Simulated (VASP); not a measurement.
Runs of VASP 6.6.1 on NaCl. The structure is that of space group Fm-3m (No. 225), or close to it. The cells are those of the table. 

```csv
task,cell,k mesh,gap on the mesh (eV),pressure (GPa)
single point,"a = 3.725 Å, angles 60.0°, 2 atoms",12 × 12 × 12,(a),(b)
relaxation of cell and atoms,"relaxed to 30 GPa from a = 3.447 Å, angles 60.0°, 2 atoms",8 × 8 × 8,7.63,30.0
single point,"a = 3.936 Å, angles 60.0°, 2 atoms",12 × 12 × 12,6.00,-0.1
single point,"a = 3.272 Å, angles 60.0°, 2 atoms",12 × 12 × 12,6.97,59.8
single point,"a = 3.447 Å, angles 60.0°, 2 atoms",8 × 8 × 8,7.64,29.7
single point,"a = 3.561 Å, angles 60.0°, 2 atoms",12 × 12 × 12,7.68,17.7
single point,"a = 3.447 Å, angles 60.0°, 2 atoms",12 × 12 × 12,7.64,29.7
```

Alike in all rows: level r2SCAN+rVV10; potentials or basis VASP PAW PBE potentials, release 64 (Na_pv, Cl); no spin polarisation; cutoff (eV) 550; smearing gaussian 0.02 eV.

Task: Fill in the values left out.

Result: (a) 6.84; (b) 6.9.

Caveats: the PAW data sets were made with another functional, which shifts forces and pressure a little; the cell stands under pressure (at least some runs); the cell is relaxed towards a set pressure, so the run minimises the enthalpy, not the energy (at least some runs).

A k mesh can miss the band edges.

Timing: 7 timed runs behind this (inputs of 2 atoms) needed 1.7 to 6.4 min of wall time each (median 3.8 min), on one MPI rank of Intel Xeon (Emerald Rapids) or Intel Xeon 8481C. Launch command: `mpirun -np 1 vasp_std > vasp.out`. The hosts were shared with other jobs.
